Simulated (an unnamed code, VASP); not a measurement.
## One calculation of KNaHCl, two programs

The input INCAR:

```
SYSTEM = KNaHCl
ALGO = Normal ; EDIFF = 1E-7
ENCUT = 520 ; GGA = PE
ISIF = 2 ; ISMEAR = 0
LASPH = .TRUE. ; LCHARG = .FALSE.
LREAL = .FALSE. ; LWAVE = .FALSE.
NBANDS = 34 ; NELM = 100
PREC = Accurate ; SIGMA = 0.1
```

File KPOINTS:

```
k-points
0
G
  4 4 2
  0 0 0
```

File POSCAR:

```
KNaHCl
1.0
    4.4787224458      0.0000000000      0.0000000000
    0.0000000000      4.4787224458      0.0000000000
    0.0000000000      0.0000000000      9.7820682656
K Na H Cl
2 2 2 2
Direct
    0.0000000000      0.5000000000      0.3291286396
    0.5000000000      1.0000000000      0.6708713604
    0.0000000000      0.5000000000      0.9399045151
    0.5000000000      0.0000000000      0.0600954849
    0.0000000000      0.0000000000      0.0000000000
    0.5000000000      0.5000000000      0.0000000000
    0.0000000000      0.5000000000      0.6539373448
    0.5000000000      0.0000000000      0.3460626552
```

Input for the unnamed code:

```yaml
crystal:
  lattice:
    - [4.4787224458, 0.0, 0.0]
    - [0.0, 4.4787224458, 0.0]
    - [0.0, 0.0, 9.7820682656]
  atoms:
    - { symbol: K, position: [0.0, 0.5, 0.3291286396] }
    - { symbol: K, position: [0.5, 1.0, 0.6708713604] }
    - { symbol: Na, position: [0.0, 0.5, 0.9399045151] }
    - { symbol: Na, position: [0.5, 0.0, 0.0600954849] }
    - { symbol: H, position: [0.0, 0.0, 0.0] }
    - { symbol: H, position: [0.5, 0.5, 0.0] }
    - { symbol: Cl, position: [0.0, 0.5, 0.6539373448] }
    - { symbol: Cl, position: [0.5, 0.0, 0.3460626552] }
basis:
  ecutwfc: 420
kpoints:
  mp_grid: { grid: [4, 4, 2] }
hamiltonian:
  xc: pbe
scf:
  occupations: { method: gaussian, width: 0.1 }
  lower_state_search: "off"
output:
  forces: true
  stress: true
  eigenvalues: true
```

Alike in both runs: task single point; functional PBE; k mesh 4 × 4 × 2; occupations gaussian, width 0.1 eV; no spin polarisation.

```csv
,VASP,unnamed code
version,VASP 6.6.1,unnamed code
potentials or method,"VASP PAW PBE potentials, release 64 (K_sv, Na_pv, H, Cl)","scalar-relativistic, plane waves, PAW"
plane-wave cutoff (eV),520,420
valence electrons in the cell,48,52
```

|  | VASP | unnamed code | unnamed code less VASP |
| --- | --- | --- | --- |
| gap on the k mesh at the Fermi level (eV) | 2.04 | 2.04 | +0.002 |
| least direct gap on the mesh (eV) | 2.04 | 2.04 | +0.002 |
| pressure (GPa) | 0.0 | 0.0 | 0.00 |

VASP's potentials hold 48 valence electrons a cell and the unnamed code's 52, so a difference there can come from the potentials and not from the codes.

Cost of the runs:

|  | unnamed code | VASP |
| --- | --- | --- |
| wall time | 4.5 s | not given |
| run on | 1 thread | 1 core |
| processor | Arm Neoverse V1 | AMD EPYC 9R45 (Zen 5) |
| launch command | `dft run input.yaml --threads 1 --pin off --max-ram 2560MiB --backend cpu --events-out ev --progress --plain --runs-dir out` | `mpirun -np 1 vasp_std > vasp.out` |

Each run was timed once on a host shared with other jobs, which can slow it. A time includes anything else that the run computed. The unnamed code was a development build. These times show the scale of the cost.
